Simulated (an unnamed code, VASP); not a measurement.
# Cu: VASP beside the unnamed code

```
Cu
1.0
     2.48755    0.00000    0.00000
     0.00000    3.51792    0.00000
     0.00000    0.00000   20.97510
Cu
5
Direct
  0.00000 0.00000 0.38140
  0.50000 0.50000 0.44070
  0.00000 0.00000 0.50000
  0.50000 0.50000 0.55930
  0.00000 0.00000 0.61860
```

Alike in both runs: task single point; functional LDA; k mesh 15 × 10 × 1; occupations fermi-dirac, width 0.08 eV; no spin polarisation.

|  | VASP | unnamed code |
| --- | --- | --- |
| version | VASP 6.6.1 | unnamed code |
| potentials or method | VASP PAW LDA potentials, release 64 (Cu) | PAW with the unnamed code's default frozen-core files, scalar-relativistic |
| plane-wave cutoff (eV) | 520 | 420 |
| valence electrons in the cell | 55 | 95 |

The unnamed code gave:

```
rms of the force components (eV/Å) : 0.257
```

Problem. Which values does VASP return?

Solution. rms of the force components (eV/Å): 0.244.

LDA's correlation is that of Perdew and Zunger in VASP and of Perdew and Wang (1992) in the unnamed code. Atom by atom the forces differ by 0.017 eV/Å (rms over components). VASP's potentials hold 55 valence electrons a cell and the unnamed code's 95, so a difference there can come from the potentials and not from the codes.

Time and hardware:

|  | VASP | unnamed code |
| --- | --- | --- |
| wall time | not given | 18 s |
| run on | 1 core | 2 threads |
| processor | Intel Xeon 6975P-C (Granite Rapids) | Intel Xeon 6975P-C (Granite Rapids) |
| launch command | `mpirun -np 1 vasp_std > vasp.out` | `dft run input.yaml --threads 2 --pin off --max-ram 4096MiB --backend cpu --events-out ev --progress --plain --runs-dir out` |

Each run was timed once on a shared host, so it is rough. A time includes anything else that the run computed. The unnamed code was a development build. These times show the scale of the cost.
